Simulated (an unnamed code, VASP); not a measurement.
# Si2Ge3 in VASP and in the unnamed code

Contents of INCAR:

```
SYSTEM = Si2Ge3
  PREC = Accurate
  ENCUT = 600
  EDIFF = 1E-6
  ISMEAR = 0
  SIGMA = 0.1
  LREAL = .False.
  LASPH = .True.
  NELM = 100
  ALGO = Normal
  ISIF = 3
  LWAVE = .False.
  LCHARG = .False.
  GGA = PE
  IBRION = 2
  NSW = 90
  EDIFFG = -0.04
```

File KPOINTS:

```
Automatic mesh
0
Gamma
  4 4 2
  0 0 0
```

POSCAR

```
Si2Ge3
1.0
    4.5553814500      0.0000000000      0.0000000000
    0.0000000000      4.5553814500      0.0000000000
    0.0000000000      0.0000000000      8.6504562400
Si Ge
4 6
Direct
    0.7242432500      0.2757567500      0.0000000000
    0.2757567500      0.7242432500      0.0000000000
    0.2242432500      0.2242432500      0.5000000000
    0.7757567500      0.7757567500      0.5000000000
    0.0000000000      0.0000000000      0.7033897500
    0.5000000000      0.5000000000      0.2033897500
    0.5000000000      0.5000000000      0.7966102500
    0.0000000000      0.0000000000      0.2966102500
    0.0000000000      0.0000000000      0.0000000000
    0.5000000000      0.5000000000      0.5000000000
```

Input for the unnamed code:

```yaml
crystal:
  lattice:
    - [4.55538145, 0.0, 0.0]
    - [0.0, 4.55538145, 0.0]
    - [0.0, 0.0, 8.65045624]
  atoms:
    - { symbol: Si, position: [0.72424325, 0.27575675, 0.0] }
    - { symbol: Si, position: [0.27575675, 0.72424325, 0.0] }
    - { symbol: Si, position: [0.22424325, 0.22424325, 0.5] }
    - { symbol: Si, position: [0.77575675, 0.77575675, 0.5] }
    - { symbol: Ge, position: [0.0, 0.0, 0.70338975] }
    - { symbol: Ge, position: [0.5, 0.5, 0.20338975] }
    - { symbol: Ge, position: [0.5, 0.5, 0.79661025] }
    - { symbol: Ge, position: [0.0, 0.0, 0.29661025] }
    - { symbol: Ge, position: [0.0, 0.0, 0.0] }
    - { symbol: Ge, position: [0.5, 0.5, 0.5] }
basis:
  ecutwfc: 420
kpoints:
  mp_grid: { grid: [4, 4, 2] }
hamiltonian:
  xc: pbe
scf:
  occupations: { method: gaussian, width: 0.1 }
  lower_state_search: "off"
output:
  forces: true
  stress: true
  eigenvalues: true
relax:
  adjacent_minimum: "off"
  f_tol: 0.04
  max_steps: 70
  cell: { stress_tol: 0.4 }
```

Alike in both runs: task relaxation of cell and atoms; functional PBE; k mesh 4 × 4 × 2; occupations gaussian, width 0.1 eV; no spin polarisation.

|  | VASP | unnamed code |
| --- | --- | --- |
| version | VASP 6.6.1 | unnamed code |
| potentials or method | VASP PAW PBE potentials, release 64 (Si, Ge_d), cutoff 600 eV | scalar-relativistic, plane waves, PAW |
| valence electrons in the cell | 100 | 100 |

The unnamed code gave:

- gap on the k mesh at the Fermi level, each at its own relaxed structure (eV): none
- relaxed volume (Å³/atom): 24.80
- relaxed length of the cell vector where the two differ most in proportion (Å): 9.482

What did VASP give for the same quantities?

gap on the k mesh at the Fermi level, each at its own relaxed structure (eV): none; relaxed volume (Å³/atom): 24.78; relaxed length of the cell vector where the two differ most in proportion (Å): 9.500.

A gap of «none» marks a metal or a gap that the smearing closes.

The k mesh is coarse, so the values compare programs but aren't converged. Noted on VASP's run: the volume moved by over 15 %.

Time and hardware:

|  | VASP | unnamed code |
| --- | --- | --- |
| wall time | not given | 67 s |
| run on | 1 core | 1 thread |
| processor | Intel Xeon 6975P-C (Granite Rapids) | Arm Neoverse V2 |
| launch command | `mpirun -np 1 vasp_std > vasp.out` | `dft run input.yaml --threads 1 --pin off --max-ram 2560MiB --backend cpu --events-out ev --progress --plain --runs-dir out` |

Each run was timed once on a host shared with other jobs, which can slow it. The unnamed code's time covers its whole relaxation, of 8 steps. The unnamed code was a development build.
